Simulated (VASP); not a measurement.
Set up this calculation in VASP 6.6.1, as the native input.

```yaml
Task: relaxation of the atoms
Functional: LDA
Potentials_or_basis: VASP PAW LDA potentials, release 64 (Zn, Se)
Cutoff: 450 eV
k_mesh: 8 × 8 × 8
Occupations: gaussian, width 0.02 eV
Spin: no spin polarisation
Dipole_correction: no
Further_INCAR_settings: ALGO = Normal; EDIFF = 1e-07; IBRION = 2; EDIFFG = -0.002; NSW = 60
```

The structure of ZnSe lies in POSCAR:

```
ZnSe
1.0
   -0.0222694111      2.7892437357      2.8115131467
    2.7892437357     -0.0222694111      2.8115131467
    2.7669743246      2.7669743246      0.0000000000
Zn Se
1 1
Direct
    0.0000000000      0.0000000000      0.0000000000
    0.2500000000      0.2500000000      0.2500000000
```

This cell differs from its parent crystal: strained cell.

These files were run (other wordings do the same):

INCAR

```
SYSTEM = ZnSe
ALGO = Normal
EDIFF = 1E-7
EDIFFG = -0.002
ENCUT = 450
GGA = CA
GGA_COMPAT = .FALSE.
IBRION = 2
ISIF = 2
ISMEAR = 0
LASPH = .TRUE.
LCHARG = .FALSE.
LREAL = .FALSE.
LWAVE = .FALSE.
NELM = 120
NELMIN = 4
NSW = 60
PREC = Accurate
SIGMA = 0.02
```

KPOINTS

```
k-points
0
G
  8 8 8
  0 0 0
```

Potentials or basis: VASP PAW LDA potentials, release 64 (Zn, Se).

Command:

```bash
$ cat potpaw_LDA.64/Zn/POTCAR potpaw_LDA.64/Se/POTCAR > POTCAR
$ mpirun -np 1 vasp_std > vasp.out
```

Results of the run:

| Property | Result |
| --- | --- |
| Energy gained by relaxing | 0.4 meV/atom |
| Ionic steps | 3 |
| Pressure after relaxing | -0.7 GPa |
| Band gap on the k mesh | 1.17 eV |

Caveat: the cell differs from its parent crystal (strained cell).

Wall time 80 s on 1 thread of Oxide Virtual Turin-like Processor, on a shared host, peak memory 0.14 GiB.
